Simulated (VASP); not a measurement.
A run of VASP 6.6.1:

The input INCAR:

```
PREC = Accurate
ENCUT = 600
EDIFF = 1E-6
ISMEAR = 0
SIGMA = 0.05
LREAL = False
LASPH = True
NELM = 120
ALGO = Normal
ISIF = 2
LWAVE = False
LCHARG = False
GGA = PE
IVDW = 12
NBANDS = 34
GGA_COMPAT = False
```

The input KPOINTS:

```
Automatic mesh
0
Gamma
  6 6 4
```

The input POSCAR:

```
SiO2
1.0
    4.4257334947     -0.2458740830      0.0000000000
   -2.4257999494      3.9557346783      0.0000000000
    0.0000000000      0.0000000000      5.4226224950
Si O
3 6
Direct
    0.4662493943      0.0000000000      0.6666666667
    0.0000000000      0.4662493943      0.3333333333
    0.5337506057      0.5337506057      0.0000000000
    0.2737061067      0.4101938265      0.2200185250
    0.5898061735      0.8635122802      0.8866851916
    0.1364877198      0.7262938933      0.5533518583
    0.4101938265      0.2737061067      0.7799814750
    0.8635122802      0.5898061735      0.1133148084
    0.7262938933      0.1364877198      0.4466481417
```

Potentials or basis: VASP PAW PBE potentials, release 64 (Si, O).

The run is started by

```bash
$ cat potpaw_PBE.64/Si/POTCAR potpaw_PBE.64/O/POTCAR > POTCAR
$ mpirun -np 1 vasp_std > vasp.out
```

Hardware: 1 thread of Oxide Virtual Turin-like Processor, with other jobs on the host.

How long does it take, and how much memory?

Run time: 6.9 min on 1 thread of Oxide Virtual Turin-like Processor, with other jobs on the host, peak memory 0.35 GiB. Counts: scf iterations 14, k points 76.
